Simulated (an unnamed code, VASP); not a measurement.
## One calculation of Ir, two programs

File POSCAR:

```
Ir
1.0
    2.7513778946      0.0000000000      0.0000000000
   -1.3756889473      2.3827631521      0.0000000000
    0.0000000000      0.0000000000      4.4622900000
Ir
2
Direct
    0.3333333333      0.6666666667      0.2500000000
    0.6666666667      0.3333333333      0.7500000000
```

File INCAR.step1:

```
PREC = Accurate
ENCUT = 520
EDIFF = 1E-5
ISMEAR = -1
SIGMA = 0.05
LREAL = F
LASPH = T
NELM = 80
ALGO = Normal
ISIF = 2
LWAVE = T
LCHARG = F
NBANDS = 16
GGA = PE
```

File INCAR.step2:

```
PREC = Accurate
ENCUT = 520
EDIFF = 1E-6
ISMEAR = -1
SIGMA = 0.05
LREAL = F
LASPH = T
NELM = 80
ALGO = Normal
ISIF = 2
LWAVE = F
LCHARG = F
GGA = PE
LHFCALC = T
AEXX = 0.25
PRECFOCK = Normal
NBANDS = 16
ISTART = 1
```

The input KPOINTS:

```
regular mesh
0
Gamma
  6 6 3
```

The input input:

```
crystal:
  lattice:
    - [2.7513778946, 0.0, 0.0]
    - [-1.3756889473, 2.3827631521, 0.0]
    - [0.0, 0.0, 4.46229]
  atoms:
    - { symbol: Ir, position: [0.3333333333, 0.6666666667, 0.25] }
    - { symbol: Ir, position: [0.6666666667, 0.3333333333, 0.75] }
hamiltonian:
  xc: pbe0
  pseudopotentials: { kind: paw }
kpoints:
  mp_grid: { grid: [6, 6, 3] }
scf:
  occupations: { method: fermi_dirac, width: 0.05 }
output:
  forces: true
  stress: true
  eigenvalues: true
```

Alike in both runs: task single point; functional PBE0; k mesh 6 × 6 × 3; occupations fermi-dirac, width 0.05 eV; no spin polarisation.

```csv
,VASP,unnamed code
version,VASP 6.6.1,unnamed code
potentials or method,"VASP PAW PBE potentials, release 64 (Ir)",unnamed-code PAW
plane-wave cutoff (eV),520,420
valence electrons in the cell,18,34
```

The unnamed code gave:

| Quantity | Value |
| --- | --- |
| gap on the k mesh at the Fermi level (eV) | none |
| pressure (GPa) | -14.7 |
| traceless stress, the component that is largest in VASP (GPa) | -10.24 |

**Question.** What did VASP give for the same quantities?

**Answer.** gap on the k mesh at the Fermi level (eV): none; pressure (GPa): -12.6; traceless stress, the component that is largest in VASP (GPa): -9.94.

A gap of «none» marks a metal or a gap that the smearing closes. VASP's potentials hold 18 valence electrons a cell and the unnamed code's 34, so a difference there can come from the potentials and not from the codes.

The k mesh is coarse, so the values compare programs but aren't converged. Neither program's run includes spin-orbit coupling.

Time and hardware:

- unnamed code: 13 s of wall time on 1 NVIDIA H100 GPU, with 2 threads of an AMD EPYC 7R13 (Zen 3).

Each run was timed once on a shared host, so it is rough. A run may also have computed things that aren't shown. The unnamed code was a development build. These times show the scale of the cost.
